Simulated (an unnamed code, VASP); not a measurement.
# BaO in VASP and in the unnamed code

INCAR

```
ALGO = Normal
EDIFF = 1E-8
ENCUT = 1000
GGA_COMPAT = False
ISIF = 2
ISMEAR = -1
LASPH = True
LCHARG = False
LEFG = True
LREAL = False
LWAVE = False
NBANDS = 15
NELM = 120
PREC = Accurate
SIGMA = 0.02
```

File KPOINTS:

```
k-points
0
Gamma
  8 8 8
```

Contents of POSCAR:

```
BaO
1.0
    0.0000000000      2.8050000000      2.7500000000
    2.8050000000      0.0000000000      2.7500000000
    2.8050000000      2.8050000000      0.0000000000
Ba O
1 1
Direct
    0.0000000000      0.0000000000      0.0000000000
    0.5000000000      0.5000000000      0.5000000000
```

Input for the unnamed code:

```yaml
crystal:
  lattice:
    - [0.0, 2.805, 2.75]
    - [2.805, 0.0, 2.75]
    - [2.805, 2.805, 0.0]
  atoms:
    - { symbol: Ba, position: [0.0, 0.0, 0.0] }
    - { symbol: O, position: [0.5, 0.5, 0.5] }
kpoints:
  mp_grid: { grid: [8, 8, 8] }
scf:
  occupations: { method: fermi_dirac, width: 0.02 }
hamiltonian:
  xc: lda
  pseudopotentials: { kind: paw }
output:
  forces: true
  stress: true
  eigenvalues: true
  efg: { contact_densities: true }
  write_density: true
  write_potential: true
  elf: true
  volumetric_format: npy
```

Change from the starting cell: equal xx and yy strain of +2 %, PAW files.

Alike in both runs: task electric field gradients; functional LDA; k mesh 8 × 8 × 8; occupations fermi-dirac, width 0.02 eV; no spin polarisation.

|  | VASP | unnamed code |
| --- | --- | --- |
| version | VASP 6.6.1 | unnamed code |
| potentials or method | VASP PAW LDA potentials, release 64 (Ba_sv, O_h) | PAW with the unnamed code's default frozen-core files, scalar-relativistic |
| plane-wave cutoff (eV) | 1000 | 420 |
| valence electrons in the cell | 16 | 16 |

```csv
,VASP,unnamed code,unnamed code less VASP
gap on the k mesh at the Fermi level (eV),1.77,1.84,+0.078
size of Vzz on the site where it differs most (V/Å²),32.0,29.4,-2.62
```

LDA's correlation is that of Perdew and Zunger in VASP and of Perdew and Wang (1992) in the unnamed code.

Neither program's run includes spin-orbit coupling.

How long it took:

|  | VASP | unnamed code |
| --- | --- | --- |
| wall time | not given | 3.5 s |
| run on | 1 core | 1 thread |
| processor | Intel Xeon Platinum 8259CL (Skylake/Cascade Lake) | Intel Xeon Platinum 8488C (Sapphire Rapids) |
| launch command | `mpirun -np 1 vasp_std > vasp.out` | `dft run input.yaml --threads 1 --pin off --max-ram 3072MiB --backend cpu --events-out ev --progress --plain --runs-dir out` |

Each time is that of a single run on a host shared with other jobs, which can slow it. A time includes anything else that the run computed. The unnamed code was a development build. These times show the scale of the cost.
